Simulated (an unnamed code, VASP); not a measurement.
# Two plane-wave programs on Cu2W

```
Cu W
1.0
     4.24141    0.00000    0.00000
    -2.12070    3.67317    0.00000
     0.00000    0.00000    2.54428
Cu W
2 1
Direct
  0.33333 0.66667 0.00000
  0.66667 0.33333 0.00000
  0.00000 0.00000 0.50000
```

Alike in both runs: task relaxation of cell and atoms; functional PBE; k mesh 12 × 12 × 18; occupations gaussian, width 0.1 eV; no spin polarisation.

|  | VASP | unnamed code |
| --- | --- | --- |
| version | VASP 6.6.1 | unnamed code |
| potentials or method | VASP PAW PBE potentials, release 64 (Cu, W_sv) | scalar-relativistic, plane waves, PAW |
| plane-wave cutoff (eV) | 600 | 420 |
| valence electrons in the cell | 36 | 52 |

The unnamed code gave:

| Property | Result |
| --- | --- |
| gap on the k mesh at the Fermi level, each at its own relaxed structure (eV) | none |
| relaxed volume (Å³/atom) | 13.25 |
| relaxed length of the cell vector where the two differ most in proportion (Å) | 4.218 |

Estimate VASP's values.

gap on the k mesh at the Fermi level, each at its own relaxed structure (eV): none; relaxed volume (Å³/atom): 13.30; relaxed length of the cell vector where the two differ most in proportion (Å): 4.225.

A gap of «none» marks a metal or a gap that the smearing closes. VASP's potentials hold 36 valence electrons a cell and the unnamed code's 52, so a difference there can come from the potentials and not from the codes.

Spin-orbit coupling is off throughout.

Cost of the runs:

- unnamed code: 114 s of wall time on 1 thread of an Arm Neoverse N1, started by `dft run input.yaml --threads 1 --pin off --max-ram 2560MiB --backend cpu --events-out ev --progress --plain --runs-dir out`.

Each time is that of a single run on a shared host, so it is rough. The unnamed code's time covers its whole relaxation, of 5 steps. The unnamed code was a development build.
